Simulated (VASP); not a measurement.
A run of VASP 6.6.1 is set up as follows.

Contents of INCAR:

```
  PREC = Accurate
  ENCUT = 600
  EDIFF = 1E-6
  ISMEAR = 0
  SIGMA = 0.02
  LREAL = F
  LASPH = T
  NELM = 120
  ALGO = Normal
  ISIF = 2
  LWAVE = F
  LCHARG = F
  GGA = CA
  NBANDS = 11
  GGA_COMPAT = F
```

KPOINTS

```
Automatic mesh
0
Gamma
  6 6 6
```

The input POSCAR:

```
MgSe
1.0
    0.0166737490      2.9484261558      2.9191105988
    2.9484261558      0.0166737490      2.9191105988
    2.9650999047      2.9650999047     -0.0000000001
Mg Se
1 1
Direct
    0.0011631319      0.0011631319     -0.0011631319
    0.2488368681      0.2488368681      0.2511631319
```

Potentials or basis: VASP PAW LDA potentials, release 64 (Mg, Se).

The run is started by

```sh
$ cat potpaw_LDA.64/Mg/POTCAR potpaw_LDA.64/Se/POTCAR > POTCAR
$ mpirun -np 1 vasp_std > vasp.out
```

Q: Estimate the band gap on the k mesh.

A: 2.52 eV.

Q: Predict the pressure.

A: -0.3 GPa.

Stress tensor (GPa, compression positive):
```
-0.35 -0.26  0.00
-0.26 -0.35  0.00
 0.00  0.00 -0.18
```

Caveat: the cell differs from its parent crystal (strained cell).

Run time: the LDA single point behind this (2 atoms in its input) took 19 s of wall time on one MPI rank of AMD EPYC 9R45 (Zen 5). The host was shared with other jobs.
